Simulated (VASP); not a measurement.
TlHgI3: single point with PBE

TlHgI3:

```
I Tl Hg
1.0
     4.55042    0.00000    0.00000
     2.27521   -7.32249    0.00000
     0.00000    0.00000  -11.66581
I Tl Hg
6 2 2
Direct
  0.91826 0.15695 0.74911
  0.07760 0.84379 0.24920
  0.64007 0.71323 0.94271
  0.35592 0.28738 0.44402
  0.35592 0.28658 0.05591
  0.64472 0.71185 0.55764
  0.24943 0.50131 0.75004
  0.75034 0.50006 0.25084
  0.00217 0.00046 0.00007
  0.00281 0.99829 0.49991
```

```
Program             : VASP 6.6.1
Task                : single point
Functional          : PBE
Potentials or basis : VASP PAW PBE potentials, release 64 (I, Tl_d, Hg)
Cutoff              : 400 eV
k mesh              : 3 × 2 × 2
Occupations         : methfessel-paxton, width 0.15 eV
Spin                : no spin polarisation
```

```json
{
  "Pressure": "-0.5 GPa",
  "Largest force": "0.435 eV/Å",
  "Band gap on the k mesh": "1.09 eV (least direct gap 1.22 eV)"
}
```

Forces on the atoms (eV/Å):
```
I    0.015  0.241 -0.010
I   -0.007 -0.235 -0.029
I    0.030 -0.390 -0.145
I   -0.022  0.403 -0.122
I   -0.020  0.378  0.126
I    0.013 -0.403  0.162
Tl  -0.024 -0.050 -0.005
Tl   0.011  0.075  0.006
Hg   0.000 -0.003  0.022
Hg   0.003 -0.016 -0.005
```

Stress tensor (GPa, compression positive):
```
-0.31  0.09  0.00
 0.09 -0.60 -0.01
 0.00 -0.01 -0.51
```

Levels at points of the mesh, in eV from the valence-band top:
| k point | band 43 | band 44 | band 45 | band 46 | band 47 | band 48 | band 49 | band 50 |
| --- | --- | --- | --- | --- | --- | --- | --- | --- |
| (0.00, 0.00, 0.00) | -0.45 | -0.41 | -0.29 | -0.04 | 1.18 | 1.81 | 3.79 | 3.90 |
| (0.00, 0.50, 0.00) | -0.30 | -0.29 | -0.16 | -0.14 | 1.48 | 1.77 | 3.55 | 3.71 |
| (0.00, 0.00, 0.50) | -0.43 | -0.41 | -0.01 | 0.00 | 1.26 | 1.28 | 3.94 | 3.95 |
| (0.00, 0.50, 0.50) | -0.23 | -0.22 | -0.02 | -0.02 | 1.42 | 1.43 | 3.54 | 3.54 |

Wall time 2.6 min on 1 thread of Intel(R) Xeon(R) Processor (Emerald Rapids), on a shared host, peak memory 0.39 GiB.

Caveat: the k points lie up to 0.48 Å⁻¹ apart; spin-orbit coupling is left out, which moves the levels of the heavy elements. A k mesh can miss the band edges.
